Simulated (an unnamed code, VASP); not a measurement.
Two plane-wave programs on WF3

```
W F
1.0
     3.91080    0.00000    0.00000
     0.00000    3.91080    0.00000
     0.00000    0.00000    3.02209
W F
1 3
Direct
  0.00000 0.00000 0.14907
  0.00000 0.50000 0.14904
  0.50000 0.00000 0.14904
  0.50000 0.50000 0.64916
```

Alike in both runs: functional PBE; k mesh 5 × 5 × 7; occupations gaussian, width 0.2 eV; no spin polarisation.

The unnamed code relaxed the structure, and its values are those at the end. VASP's run is a single point on that final structure, the one shown.

```csv
,VASP,unnamed code
version,VASP 6.6.1,unnamed code
potentials or method,"VASP PAW PBE potentials, release 64 (W_sv, F)","scalar-relativistic, plane waves, PAW"
plane-wave cutoff (eV),600,420
valence electrons in the cell,35,35
```

```tsv
	VASP	unnamed code	unnamed code less VASP
gap on the k mesh at the Fermi level (eV)	none	none	-
pressure (GPa)	1.6	0.5	-1.11
```

A gap of «none» marks a metal or a gap that the smearing closes.

Spin-orbit coupling is off throughout.

Run times:

- unnamed code: 20 s of wall time on 1 thread of an Intel Xeon 6975P-C (Granite Rapids), started by `dft run input.yaml --threads 1 --pin off --max-ram 2560MiB --backend cpu --events-out ev --progress --plain --runs-dir out`.

Each run was timed once on a shared host, so it is rough. The unnamed code's time covers its whole relaxation, of 11 steps. The unnamed code was a development build. These times show the scale of the cost.
